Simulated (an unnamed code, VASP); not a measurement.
**Mo3N2: VASP beside the unnamed code**

```
CELL_PARAMETERS angstrom
4.03311 0.00000 0.00000
0.00000 4.03311 0.00000
0.00000 0.00000 4.03311
ATOMIC_POSITIONS crystal
Mo 0.50000 0.00000 0.00000
Mo 0.00000 0.50000 0.00000
Mo 0.00000 0.00000 0.50000
N 0.50000 0.50000 0.50000
N 0.00000 0.00000 0.00000
```

Change from the starting cell: species swapped into the Tl2F3 type (Pm-3m, No. 221).

Alike in both runs: task relaxation of cell and atoms; functional PBE; k mesh 10 × 10 × 10; occupations gaussian, width 0.1 eV; no spin polarisation.

|  | VASP | unnamed code |
| --- | --- | --- |
| version | VASP 6.6.1 | unnamed code |
| potentials or method | VASP PAW PBE potentials, release 64 (Mo_sv, N) | scalar-relativistic, plane waves, PAW |
| plane-wave cutoff (eV) | 600 | 420 |
| valence electrons in the cell | 52 | 52 |

|  | VASP | unnamed code | unnamed code less VASP |
| --- | --- | --- | --- |
| gap on the k mesh at the Fermi level, each at its own relaxed structure (eV) | none | none | - |
| relaxed volume (Å³/atom) | 13.11 | 13.10 | -0.013 |
| relaxed length of the cell vector where the two differ most in proportion (Å) | 4.032 | 4.031 | -0.0014 |

A gap of «none» marks a metal or a gap that the smearing closes.

Time and hardware:

- unnamed code: 26 s of wall time on 1 thread of an Arm Neoverse V2, started by `dft run input.yaml --threads 1 --pin off --max-ram 2560MiB --backend cpu --events-out ev --progress --plain --runs-dir out`.

Each run was timed once on a host shared with other jobs, which can slow it. The unnamed code's time covers its whole relaxation, of 4 steps. The unnamed code was a development build. These times show the scale of the cost.
